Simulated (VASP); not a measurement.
A run of VASP 6.6.1 is set up as follows.

The input INCAR:

```
SYSTEM = Mo
PREC = Accurate
ENCUT = 520
EDIFF = 1E-6
ISMEAR = 0
SIGMA = 0.3
LREAL = .FALSE.
LASPH = .TRUE.
NELM = 60
ALGO = Fast
ISIF = 2
LWAVE = .FALSE.
LCHARG = .FALSE.
GGA = PE
NBANDS = 13
```

File KPOINTS:

```
Automatic mesh
0
G
  24 24 24
  0 0 0
```

The input POSCAR:

```
Mo
1.0
   -1.5805893388      1.5805893388      1.5805893388
    1.5805893388     -1.5805893388      1.5805893388
    1.5805893388      1.5805893388     -1.5805893388
Mo
1
Direct
    0.0000000000      0.0000000000      0.0000000000
```

Potentials or basis: VASP PAW PBE potentials, release 64 (Mo_sv).

Launch:

```bash
$ cat potpaw_PBE.64/Mo_sv/POTCAR > POTCAR
$ mpirun -np 1 vasp_std > vasp.out
```

What does it give for the pressure?

0.5 GPa.

Estimate the band gap on the k mesh.

zero (bands 7 and 8 overlap by 5.27 eV).

Caveat: so wide a smearing shifts energies and pressures.

A run of the PBE single point behind this needed 48 s on one MPI rank of Intel Xeon Platinum 8259CL (Skylake/Cascade Lake). The host was shared with other jobs.
